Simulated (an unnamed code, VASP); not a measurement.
# Two plane-wave programs on PbO

File POSCAR:

```
PbO
1.0
    4.2603256528      0.0000000000      0.0000000000
   -2.1301628264      3.6895502438      0.0000000000
    0.0000000000      0.0000000000      5.2767563486
Pb O
2 2
Direct
    0.3333333333      0.6666666667      0.2500000000
    0.6666666667      0.3333333333      0.7500000000
    0.6666666667      0.3333333333      0.2500000000
    0.3333333333      0.6666666667      0.7500000000
```

The input INCAR.step1:

```
PREC = Accurate
ENCUT = 520
ISMEAR = 0
SIGMA = 0.01
LREAL = F
LASPH = T
NELM = 100
NBANDS = 28
GGA = PE
ALGO = Normal
EDIFF = 1E-4
LWAVE = T
LCHARG = F
```

INCAR.step2

```
PREC = Accurate
ENCUT = 520
EDIFF = 1E-7
ISMEAR = 0
SIGMA = 0.01
LREAL = F
LASPH = T
NELM = 100
ALGO = Normal
ISIF = 2
LWAVE = F
LCHARG = T
METAGGA = R2SCAN
LMIXTAU = T
LELF = T
LVHAR = T
NBANDS = 28
ISTART = 1
```

File KPOINTS:

```
regular mesh
0
Gamma
  12 12 6
```

Input for the unnamed code:

```yaml
crystal:
  lattice:
    - [4.2603256528, 0.0, 0.0]
    - [-2.1301628264, 3.6895502438, 0.0]
    - [0.0, 0.0, 5.2767563486]
  atoms:
    - { symbol: Pb, position: [0.3333333333, 0.6666666667, 0.25] }
    - { symbol: Pb, position: [0.6666666667, 0.3333333333, 0.75] }
    - { symbol: O, position: [0.6666666667, 0.3333333333, 0.25] }
    - { symbol: O, position: [0.3333333333, 0.6666666667, 0.75] }
kpoints:
  mp_grid: { grid: [12, 12, 6] }
  band_path:
    path:
      - [0.0, 0.0, 0.0]
      - [0.5, 0.0, 0.0]
      - [0.3333333333, 0.3333333333, 0.0]
      - [0.0, 0.0, 0.5]
      - [0.5, 0.0, 0.5]
      - [0.3333333333, 0.3333333333, 0.5]
    npoints: 1
hamiltonian:
  xc: r2scan
scf:
  occupations: { method: fixed }
  n_extra_bands: 5
output:
  forces: true
  stress: true
  eigenvalues: true
  write_density: true
  write_potential: true
  elf: true
  volumetric_format: npy
```

Alike in both runs: task single point; functional r2SCAN; k mesh 12 × 12 × 6; no spin polarisation.

|  | VASP | unnamed code |
| --- | --- | --- |
| version | VASP 6.6.1 | unnamed code |
| potentials or method | VASP PAW PBE potentials, release 64 (Pb_d, O) | plane waves, PAW |
| plane-wave cutoff (eV) | 520 | 500 |
| occupations | gaussian, width 0.01 eV | fixed |
| valence electrons in the cell | 40 | 40 |

|  | VASP | unnamed code | unnamed code less VASP |
| --- | --- | --- | --- |
| gap on the k mesh at the Fermi level (eV) | 1.57 | 1.57 | 0.000 |
| pressure (GPa) | 0.2 | 0.0 | -0.20 |
| traceless stress, the component that is largest in VASP (GPa) | -0.21 | -0.09 | +0.122 |

VASP's potentials were made for PBE, not for r2SCAN.

Spin-orbit coupling is off throughout.

Time and hardware:

- unnamed code: 28 s of wall time on 2 threads of an Arm Neoverse N1, started by `dft run input.yaml --threads 2 --pin off --max-ram 2211MiB --backend cpu --events-out ev --progress --plain --runs-dir out`.

Each run was timed once on a shared host, so it is rough. A run may also have computed things that aren't shown. The unnamed code was a development build.
